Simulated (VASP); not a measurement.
BiAs (rocksalt type): single point with PBE

BiAs (rocksalt type):

```xyz
2
Lattice="0.0000 2.8002 2.8002 2.8002 0.0000 2.8002 2.8002 2.8002 0.0000" Properties=species:S:1:pos:R:3 pbc="T T T"
Bi    0.0000    0.0000    0.0000
As    2.8002    2.8002    2.8002
```

* Program: VASP 6.6.1
* Task: single point
* Functional: PBE
* Potentials or basis: VASP PAW PBE potentials, release 64 (Bi_d, As)
* Cutoff: 520 eV
* k mesh: 13 × 13 × 13, shifted
* Occupations: fermi-dirac, width 0.05 eV
* Spin: no spin polarisation

| Item | Value |
| --- | --- |
| Pressure | 23.1 GPa |
| Band gap on the k mesh | zero (bands 10 and 11 overlap by 0.45 eV) |

Levels at points of the mesh, in eV from the Fermi level:
```
           k point  band 6  band 7  band 8  band 9  band 10  band 11  band 12  band 13  band 14  band 15
(0.50, 0.50, 0.50)  -12.28  -12.05   -1.07   -1.07    -0.18    -0.18    -0.16     0.39     9.65    10.00
(0.50, 0.00, 0.00)  -12.28  -12.05   -1.07   -1.07    -0.18    -0.18    -0.16     0.39     9.65    10.00
(0.00, 0.00, 0.50)  -12.28  -12.05   -1.07   -1.07    -0.18    -0.18    -0.16     0.39     9.65    10.00
(0.00, 0.50, 0.00)  -12.28  -12.05   -1.07   -1.07    -0.18    -0.18    -0.16     0.39     9.65    10.00
```

Wall time 37 min on 1 thread of Intel(R) Xeon(R) Platinum 8488C (Sapphire Rapids), on a shared host, peak memory 3 GiB.

Caveat: the cell stands under pressure; spin-orbit coupling is left out, which moves the levels of the heavy elements.
